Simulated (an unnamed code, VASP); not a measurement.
**Two plane-wave programs on C**

```
CELL_PARAMETERS angstrom
1.19832 0.69185 3.20089
-1.19832 0.69185 3.20089
0.00000 -1.38370 3.20089
ATOMIC_POSITIONS crystal
C 0.15031 0.18286 0.16658
C 0.84969 0.81714 0.83342
```

Change from the starting cell: mode 5 frozen in at -0.040 Å, equal normal strain along x, y and z -0.0250.

Alike in both runs: task single point; functional PBEsol; dispersion D3(BJ); k mesh 15 × 15 × 15; occupations gaussian, width 0.05 eV; no spin polarisation.

|  | VASP | unnamed code |
| --- | --- | --- |
| version | VASP 6.6.1 | unnamed code |
| potentials or method | VASP PAW PBE potentials, release 64 (C) | scalar-relativistic, plane waves, PAW |
| plane-wave cutoff (eV) | 520 | 520 |
| valence electrons in the cell | 8 | 8 |

|  | VASP | unnamed code | unnamed code less VASP |
| --- | --- | --- | --- |
| gap on the k mesh at the Fermi level (eV) | 0.11 | 0.11 | +0.001 |
| least direct gap on the mesh (eV) | 0.25 | 0.26 | +0.002 |
| pressure (GPa) | 30.9 | 30.1 | -0.79 |
| traceless stress, the component that is largest in VASP (GPa) | -29.82 | -28.92 | +0.894 |
| rms of the force components (eV/Å) | 3.010 | 3.007 | -0.0030 |

VASP's potentials were made for PBE, not for PBEsol, and the unnamed code warns of the same on its side. Atom by atom the forces differ by 0.004 eV/Å (rms over components). Both programs put the cell under a high pressure, so it lies far from rest at this level.

Time and hardware:

- unnamed code: 19 s of wall time on 1 thread of an AMD EPYC 7R43 (Zen 3), started by `dft run input.yaml --threads 1 --pin off --max-ram 2048MiB --backend cpu --events-out ev --progress --plain --runs-dir out`.

Each run was timed once on a shared host, so it is rough. A run may also have computed things that aren't shown. The unnamed code was a development build. These times show the scale of the cost.
